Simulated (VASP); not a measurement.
A run of VASP 6.6.1 is set up as follows.

File INCAR:

```
SYSTEM = GeSe2
PREC = Accurate
ENCUT = 410
EDIFF = 1E-6
ISMEAR = 0
SIGMA = 0.1
LREAL = .FALSE.
LASPH = .TRUE.
NELM = 120
ALGO = Normal
ISIF = 2
LWAVE = .FALSE.
LCHARG = .FALSE.
LDIPOL = .TRUE.
IDIPOL = 3
DIPOL = 0.5 0.5 0.500
GGA = PE
IVDW = 12
NBANDS = 20
GGA_COMPAT = .FALSE.
NELMDL = -8
```

Contents of KPOINTS:

```
Automatic mesh
0
G
  12 12 1
  0 0 0
```

POSCAR

```
GeSe2
1.0
    3.4444039456      0.0000000000      0.0000000000
   -1.7222019728      2.9829413178      0.0000000000
    0.0000000000      0.0000000000     32.0000000000
Ge Se
1 2
Direct
    0.0000000000      0.0000000000      0.5000000000
    0.3333333333      0.6666666667      0.5487140982
    0.6666666667      0.3333333333      0.4512859018
```

Potentials or basis: VASP PAW PBE potentials, release 64 (Ge_d, Se).

The run is started by

```bash
$ cat potpaw_PBE.64/Ge_d/POTCAR potpaw_PBE.64/Se/POTCAR > POTCAR
$ mpirun -np 1 vasp_std > vasp.out
```

Task: Estimate the largest force.

Result: 0.033 eV/Å.

Task: Estimate the dispersion energy per atom.

Result: -0.274 eV.

Forces in eV/Å, atoms in the order of the input:
```
Ge   0.000  0.000  0.000
Se   0.000  0.000  0.033
Se   0.000  0.000 -0.033
```

Cost: the PBE+D3(BJ) single point behind this (3 atoms in its input) took 2.1 min of wall time on one MPI rank of Intel Xeon 8481C. The host was shared with other jobs.
